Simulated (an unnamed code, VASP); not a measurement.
# NaTaO2: VASP beside the unnamed code

```
Na Ta O
1.0
    -2.06415    2.06415    3.84993
     2.06415   -2.06415    3.84993
     2.06415    2.06415   -3.84993
Na Ta O
1 1 2
Direct
  0.00000 0.00000 0.00000
  0.50000 0.50000 0.00000
  0.50000 0.00000 0.50000
  0.00000 0.50000 0.50000
```

Alike in both runs: functional PBE; k mesh 16 × 16 × 16; occupations gaussian, width 0.1 eV; no spin polarisation.

The unnamed code relaxed the structure, and its values are those at the end. VASP's run is a single point on that final structure, the one shown.

|  | VASP | unnamed code |
| --- | --- | --- |
| version | VASP 6.6.1 | unnamed code |
| potentials or method | VASP PAW PBE potentials, release 64 (Na_pv, Ta_pv, O) | scalar-relativistic, plane waves, PAW |
| plane-wave cutoff (eV) | 520 | 420 |
| valence electrons in the cell | 30 | 34 |

|  | VASP | unnamed code | unnamed code less VASP |
| --- | --- | --- | --- |
| gap on the k mesh at the Fermi level (eV) | none | none | - |
| pressure (GPa) | 0.5 | 0.0 | -0.44 |

A gap of «none» marks a metal or a gap that the smearing closes. With one functional, cell and mesh, what is left measures potentials, basis and numerics. VASP's potentials hold 30 valence electrons a cell and the unnamed code's 34, so a difference there can come from the potentials and not from the codes.

Spin-orbit coupling is off throughout.

How long it took:

|  | VASP | unnamed code |
| --- | --- | --- |
| wall time | not given | 201 s |
| run on | 1 core | 1 thread |
| processor | Intel Xeon 6975P-C (Granite Rapids) | AMD EPYC 7R43 (Zen 3) |
| launch command | `mpirun -np 1 vasp_std > vasp.out` | `dft run input.yaml --threads 1 --pin off --max-ram 2560MiB --backend cpu --events-out ev --progress --plain --runs-dir out` |

Each run was timed once on a shared host, so it is rough. The unnamed code's time covers its whole relaxation, of 6 steps. The unnamed code was a development build.
